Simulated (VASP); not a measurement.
# As in VASP: single point with revPBE+D3(BJ)

Aim: the single point of As with revPBE+D3(BJ).

All numbers are computed with VASP 6.6.1; they aren't measurements. Logs are shortened: lines on timing, memory, paths and dates and some standing lists are left out, and cuts for length are marked.

## (1) The cell of the first run

The cell holds a sheet with vacuum, 2 atoms: a = 3.565 Å, b = 3.565 Å, c = 26.600 Å, α = 90.00°, β = 90.00°, γ = 120.00°.

## (2) Single point, revPBE+D3(BJ)

Contents of INCAR:

```
ALGO = Normal
DIPOL = 0.5 0.5 0.289
EDIFF = 1E-6
ENCUT = 400
GGA = RE
GGA_COMPAT = False
IDIPOL = 3
ISIF = 2
ISMEAR = 0
IVDW = 12
LASPH = True
LCHARG = False
LDIPOL = True
LREAL = False
LWAVE = False
NBANDS = 12
NELM = 120
NELMDL = -8
PREC = Accurate
SIGMA = 0.03
```

Contents of KPOINTS:

```
k-points
0
Gamma
  12 12 1
```

Contents of POSCAR:

```
As
1.0
    3.5650563968      0.0000000000      0.0000000000
   -1.7825281984      3.0874294056      0.0000000000
    0.0000000000      0.0000000000     26.6000000028
As
2
Direct
    0.3333333333      0.6666666667      0.2630698107
    0.6666666667      0.3333333333      0.3158775577
```

Potentials or basis: VASP PAW PBE potentials, release 64 (As).

Launch:

```
$ cat potpaw_PBE.64/As/POTCAR > POTCAR
$ mpirun -np 1 vasp_std > vasp.out
```

OUTCAR:

```text
EDIFF = 1E-6
   ENCUT = 400
   GGA = RE
   ISIF = 2
   ISMEAR = 0
   IVDW = 12
   LASPH = True
   LREAL = False
   NELM = 120
   NELMDL = -8
   PREC = Accurate
 IVDW          = 12

 ion  position               nearest neighbor table
   1  0.333  0.667  0.263-   2 2.49   2 2.49   2 2.49
   2  0.667  0.333  0.316-   1 2.49   1 2.49   1 2.49

  LATTYP: Found a hexagonal cell.
 ALAT       =     3.5650563968
 C/A-ratio  =     7.4613125410

  Lattice vectors:

 A1 = (   3.5650563968,   0.0000000000,   0.0000000000)
 A2 = (  -1.7825281984,   3.0874294056,   0.0000000000)
 A3 = (   0.0000000000,   0.0000000000,  26.6000000028)

Analysis of symmetry for initial positions (statically):
=====================================================================
 Subroutine PRICEL returns:
 Original cell was already a primitive cell.

 Routine SETGRP: Setting up the symmetry group for a
 hexagonal supercell.

 Subroutine GETGRP returns: Found 12 space group operations
 (whereof  6 operations were pure point group operations)
 out of a pool of 24 trial point group operations.

The static configuration has the point symmetry C_3v.
 The point group associated with its full space group is D_3d.

Analysis of symmetry for dynamics (positions and initial velocities):
=====================================================================
 Subroutine PRICEL returns:
 Original cell was already a primitive cell.

 Routine SETGRP: Setting up the symmetry group for a
 hexagonal supercell.

 Subroutine GETGRP returns: Found 12 space group operations
 (whereof  6 operations were pure point group operations)
 out of a pool of 24 trial point group operations.

The dynamic configuration has the point symmetry C_3v.
 The point group associated with its full space group is D_3d.

 Subroutine INISYM returns: Found 12 space group operations
 (whereof  6 operations are pure point group operations),
 and found     1 'primitive' translations

----------------------------------------------------------------------------------------

                                     Primitive cell

  volume of cell :     292.7825

  direct lattice vectors                    reciprocal lattice vectors
     3.565056397  0.000000000  0.000000000     0.280500471  0.161947023  0.000000000
    -1.782528198  3.087429406  0.000000000     0.000000000  0.323894045  0.000000000
     0.000000000  0.000000000 26.600000003     0.000000000  0.000000000  0.037593985

  length of vectors
     3.565056397  3.565056397 26.600000003     0.323894045  0.323894045  0.037593985

  position of ions in fractional coordinates (direct lattice)
     0.333333333  0.666666667  0.263069811
     0.666666667  0.333333333  0.315877558

  ion indices of the primitive-cell ions
   primitive index   ion index
                 1           1
                 2           2

----------------------------------------------------------------------------------------

 KPOINTS: k-points

Automatic generation of k-mesh.
 Grid dimensions read from file:
 generate k-points for:   12   12    1

 Generating k-lattice:

  Cartesian coordinates                     Fractional coordinates (reciprocal lattice)
     0.023375039  0.013495585  0.000000000     0.083333333  0.000000000  0.000000000
     0.000000000  0.026991170  0.000000000     0.000000000  0.083333333  0.000000000
     0.000000000  0.000000000  0.037593985     0.000000000  0.000000000  1.000000000

  Length of vectors
     0.026991170  0.026991170  0.037593985

  Shift w.r.t. Gamma in fractional coordinates (k-lattice)
     0.000000000  0.000000000  0.000000000

 Subroutine IBZKPT returns following result:
 ===========================================

 Found     19 irreducible k-points:

 Following reciprocal coordinates:
            Coordinates               Weight
  0.000000  0.000000  0.000000      1.000000
  0.083333 -0.000000  0.000000      6.000000
  0.166667 -0.000000  0.000000      6.000000
  0.250000 -0.000000  0.000000      6.000000
  0.333333 -0.000000  0.000000      6.000000
  0.416667 -0.000000  0.000000      6.000000
[... 11 lines left out ...]
  0.333333  0.250000  0.000000     12.000000
  0.333333  0.333333  0.000000      2.000000
   k-points           NKPTS =     19   k-points in BZ     NKDIM =     19   number of bands    NBANDS=     12
   number of dos      NEDOS =    301   number of ions     NIONS =      2
   total plane-waves  NPLWV = 103680
   dimension x,y,z NGX =    24 NGY =   24 NGZ =  180
   dimension x,y,z NGXF=    48 NGYF=   48 NGZF=  360
   ions per type =               2
   NGX,Y,Z   is equivalent  to a cutoff of  11.19, 11.19, 11.25 a.u.
   NGXF,Y,Z  is equivalent  to a cutoff of  22.38, 22.38, 22.50 a.u.
 SYSTEM =  unknown system
   PREC   = accura    normal or accurate (medium, high low for compatibility)
   ISTART =      0    job   : 0-new  1-cont  2-samecut
   ICHARG =      2    charge: 1-file 2-atom 10-const
   ISPIN  =      1    spin polarized calculation?
   LNONCOLLINEAR =      F non collinear calculations
   LSORBIT =      F    spin-orbit coupling
   LASPH  =      T    aspherical Exc in radial PAW
   ENCUT  =  400.0 eV  29.40 Ry    5.42 a.u.   5.81  5.81 43.38*2*pi/ulx,y,z
   NELM   =    120;   NELMIN=  2; NELMDL= -8     # of ELM steps
   EDIFF  = 0.1E-05   stopping-criterion for ELM
   LREAL  =      F    real-space projection
   EDIFFG = 0.1E-04   stopping-criterion for IOM
   NSW    =      0    number of steps for IOM
   IBRION =     -1    ionic relax: 0-MD 1-quasi-New 2-CG
   NFREE  =      0    steps in history (QN), initial steepest desc. (CG)
   ISIF   =      2    stress and relaxation
   ISYM   =      2    0-nonsym 1-usesym 2-fastsym
   POTIM  = 0.5000    time-step for ionic-motion
   TEBEG  =    0.0;   TEEND  =   0.0 temperature during run
   PSTRESS=    0.0 pullay stress
   NELECT =      10.0000    total number of electrons
   NUPDOWN=      -1.0000    fix difference up-down
   EMIN   =  10.00;   EMAX   =-10.00  energy-range for DOS
   EFERMI =   0.00;   METHOD = LEGACY
   ISMEAR =     0;   SIGMA  =   0.03  broadening in eV -4-tet -1-fermi 0-gaus
   EFERMI_NEDOS =   21; number of points for ismear=-14 and -15
   IALGO  =     38    algorithm
   IMIX   =      4    mixing-type and parameters
     AMIX     =   0.40;   BMIX     =  1.00
     AMIX_MAG =   1.60;   BMIX_MAG =  1.00
  volume/ion in A,a.u.               =     146.39       987.90
  Fermi-wavevector in a.u.,A,eV,Ry     =   0.531161  1.003749  3.838644  0.282132
  Thomas-Fermi vector in A             =   1.554058
   LORBIT       =      0    0 simple, 1 ext, 2 COOP (PROOUT), +10 PAW based schemes
   GGA     = RE    functional components
   LHFCALC =     F    Hartree Fock is set to
   AEXX    =    0.0000 exact exchange contribution
   IVDW    =    12    specifies the selected vdW correction
   LEPSILON=     F    determine dielectric tensor
   LRPA    =     F    only Hartree local field effects (RPA)
 non-spin polarized calculation
 Gauss-broadening in eV      SIGMA  =   0.03
  energy-cutoff  :      400.00
  volume of cell :      292.78
 maximum number of plane-waves:      5356
 NGX is ok and might be reduce to    24

 dipolmoment           0.000000      0.000000     -0.000005 electrons x Angstroem

 number of electron      10.0000000 magnetization

 dipolmoment           0.000000      0.000000      0.000002 electrons x Angstroem

 Free energy of the ion-electron system (eV)
  ---------------------------------------------------
  ext. energy  EPLUGINS =         0.00000000
  ---------------------------------------------------
  free energy    TOTEN  =        -8.82558039 eV

  energy without entropy =       -8.82558039  energy(sigma->0) =       -8.82558039

 E-fermi :  -3.5237     XC(G=0):  -1.9971

 val. band max:       -3.7083323195   @ k =   0.0000   0.0000   0.0000
 cond. band min:      -2.1494167582   @ k =   0.3333  -0.0000   0.0000
 fundamental gap:      1.5589155613
 Fermi energy:        -3.5236573787

 k-point     1 :       0.0000    0.0000    0.0000
  band No.  band energies     occupation
      1     -17.4118      2.00000
      2     -11.0281      2.00000
      3      -4.4523      2.00000
      4      -3.7083      2.00000
      5      -3.7083      2.00000
      6      -1.6022      0.00000
      7      -0.2030      0.00000
      8      -0.2030      0.00000
      9       0.9151      0.00000
     10       1.1311      0.00000
     11       1.5672      0.00000
     12       1.8681      0.00000

 k-point     2 :       0.0833   -0.0000    0.0000
  band No.  band energies     occupation
      1     -17.3167      2.00000
      2     -11.0074      2.00000
      3      -4.6195      2.00000
      4      -4.4045      2.00000
      5      -3.9247      2.00000
      6      -1.0253      0.00000
      7      -0.2864      0.00000
      8       0.0135      0.00000
      9       1.0587      0.00000
     10       1.2450      0.00000
     11       1.6770      0.00000
     12       1.9819      0.00000

 k-point     3 :       0.1667   -0.0000    0.0000
  band No.  band energies     occupation
      1     -17.0343      2.00000
      2     -10.9922      2.00000
      3      -5.9977      2.00000
      4      -4.4017      2.00000
      5      -4.2982      2.00000
      6      -1.4415      0.00000
      7       0.4294      0.00000
      8       0.4309      0.00000
      9       1.4137      0.00000
     10       1.6094      0.00000
     11       2.0047      0.00000
     12       2.3120      0.00000

 k-point     4 :       0.2500   -0.0000    0.0000
  band No.  band energies     occupation
      1     -16.5743      2.00000
      2     -11.1477      2.00000
      3      -7.0685      2.00000
      4      -4.9039      2.00000
      5      -4.2851      2.00000
      6      -2.0094      0.00000
      7       0.6124      0.00000
      8       0.7196      0.00000
      9       1.7757      0.00000
     10       2.1389      0.00000
     11       2.5449      0.00000
     12       2.8204      0.00000

 k-point     5 :       0.3333   -0.0000    0.0000
  band No.  band energies     occupation
      1     -15.9631      2.00000
      2     -11.6814      2.00000
      3      -7.5153      2.00000
      4      -5.3105      2.00000
      5      -4.6047      2.00000
      6      -2.1494      0.00000
      7       0.0828      0.00000
      8       0.8043      0.00000
      9       2.4627      0.00000
     10       2.6775      0.00000
     11       3.2265      0.00000
     12       3.5663      0.00000
[... 153 lines left out ...]
      1     -14.5985      2.00000
      2     -13.0480      2.00000
      3      -7.6189      2.00000
      4      -6.3109      2.00000
      5      -5.4329      2.00000
      6      -1.1618      0.00000
      7      -0.0397      0.00000
      8       0.3989      0.00000
      9       3.0436      0.00000
     10       4.8660      0.00000
     11       4.9825      0.00000
     12       5.2424      0.00000

 k-point    17 :       0.2500    0.2500    0.0000
  band No.  band energies     occupation
      1     -15.0537      2.00000
      2     -12.4757      2.00000
      3      -7.5849      2.00000
      4      -6.8185      2.00000
      5      -4.9041      2.00000
      6      -1.1940      0.00000
      7      -0.2834      0.00000
      8       1.2128      0.00000
      9       3.6875      0.00000
     10       3.7352      0.00000
     11       4.2877      0.00000
     12       4.5570      0.00000

 k-point    18 :       0.3333    0.2500    0.0000
  band No.  band energies     occupation
      1     -14.3943      2.00000
      2     -13.1392      2.00000
      3      -8.0075      2.00000
      4      -6.3275      2.00000
      5      -5.4027      2.00000
      6      -1.5916      0.00000
      7       0.3176      0.00000
      8       0.9485      0.00000
      9       4.0562      0.00000
     10       4.6363      0.00000
     11       4.7460      0.00000
     12       5.2867      0.00000

 k-point    19 :       0.3333    0.3333    0.0000
  band No.  band energies     occupation
      1     -13.7484      2.00000
      2     -13.7484      2.00000
      3      -8.2479      2.00000
      4      -5.8449      2.00000
      5      -5.8449      2.00000
      6      -1.8452      0.00000
      7       0.8084      0.00000
      8       0.8084      0.00000
      9       4.3832      0.00000
     10       5.3078      0.00000
     11       5.3078      0.00000
     12       6.0430      0.00000

------------------------ aborting loop because EDIFF is reached ----------------------------------------

 vacuum level on the upper side and lower side of the slab       (xc-potential included)        -0.007        -0.007

 Edisp (eV)   -0.86650

 E8    (eV) :    -0.6226

  FORCE on cell =-STRESS in cart. coord.  units (eV):
  Direction    XX          YY          ZZ          XY          YZ          ZX
  --------------------------------------------------------------------------------------
  -------------------------------------------------------------------------------------
  Total       0.05981     0.05981     0.10434     0.00000    -0.00000     0.00000
  in kB       0.32727     0.32727     0.57098     0.00000    -0.00000     0.00000
  external pressure =        0.41 kB  Pullay stress =        0.00 kB

 VOLUME and BASIS-vectors are now :
 -----------------------------------------------------------------------------
  energy-cutoff  :      400.00
  volume of cell :      292.78
      direct lattice vectors                 reciprocal lattice vectors
     3.565056397  0.000000000  0.000000000     0.280500471  0.161947023  0.000000000
    -1.782528198  3.087429406  0.000000000     0.000000000  0.323894045  0.000000000
     0.000000000  0.000000000 26.600000003     0.000000000  0.000000000  0.037593985

 POSITION                                       TOTAL-FORCE (eV/Angst)
 -----------------------------------------------------------------------------------
     -0.00000      2.05829      6.99766        -0.000000      0.000000     -0.078822
      1.78253      1.02914      8.40234         0.000000     -0.000000      0.078822
 -----------------------------------------------------------------------------------
    total drift:                               -0.000000     -0.000000      0.000010

  FREE ENERGIE OF THE ION-ELECTRON SYSTEM (eV)
  ---------------------------------------------------
  free  energy   TOTEN  =        -9.6920796197 eV

  energy  without entropy=       -9.6920796197  energy(sigma->0) =       -9.69207962

 vacuum level on the upper side and lower side of the slab         1.429         1.429
```

Run time: 1.7 min. Hardware: 1 thread of Intel Xeon 8259CL, shared host; peak memory 0.31 GiB.

Results:

- Free energy: -9.6921 eV
- Largest force: 0.079 eV/Å
- Band gap on the k mesh: 1.56 eV (least direct gap 2.11 eV)
- Dispersion energy per atom: -0.433 eV

Forces on the atoms (eV/Å):
```
As   0.000  0.000 -0.079
As   0.000  0.000  0.079
```

Caveat: the PAW data sets were made with another functional, which shifts forces and pressure a little.
